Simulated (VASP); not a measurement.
Write the native input for VASP 6.6.1 that does the following.

```
Task                   : single point
Functional             : LDA
Potentials or basis    : VASP PAW LDA potentials, release 64 (La, Zn)
Cutoff                 : 500 eV
k mesh                 : 8 × 8 × 8
Occupations            : fermi-dirac, width 0.0272 eV
Spin                   : no spin polarisation
Dipole correction      : no
Further INCAR settings : ALGO = Normal; EDIFF = 1e-06; NBANDS = 18
```

The structure of LaZn lies in POSCAR:

```
LaZn
1.0
    3.7500000000      0.0000000000      0.0000000000
    0.0000000000      3.7500000000      0.0000000000
    0.0000000000      0.0000000000      3.7500000000
La Zn
1 1
Direct
    0.5000000000      0.5000000000      0.5000000000
    0.0000000000      0.0000000000      0.0000000000
```

The input as run:

INCAR

```
PREC = Accurate ; ENCUT = 500
EDIFF = 1E-6 ; ISMEAR = -1
SIGMA = 0.0272 ; LREAL = F
LASPH = T ; NELM = 200
ALGO = Normal ; ISIF = 2
LWAVE = F ; LCHARG = F
NBANDS = 18 ; GGA_COMPAT = F
LMAXMIX = 6
```

KPOINTS

```
regular mesh
0
Gamma
  8 8 8
```

Potentials or basis: VASP PAW LDA potentials, release 64 (La, Zn).

The run is started by

```bash
$ cat potpaw_LDA.64/La/POTCAR potpaw_LDA.64/Zn/POTCAR > POTCAR
$ mpirun -np 1 vasp_std > vasp.out
```

It gave:

```yaml
Pressure: -4.0 GPa
Band_gap_on_the_k_mesh: zero (an odd number of electrons rules out a gap without spin polarisation)
```

Caveat: the cell stands under tension; spin-orbit coupling is left out, which moves the levels of the heavy elements.

Wall time 16 s on 1 thread of Intel Xeon 8481C, on a shared host, peak memory 0.17 GiB.
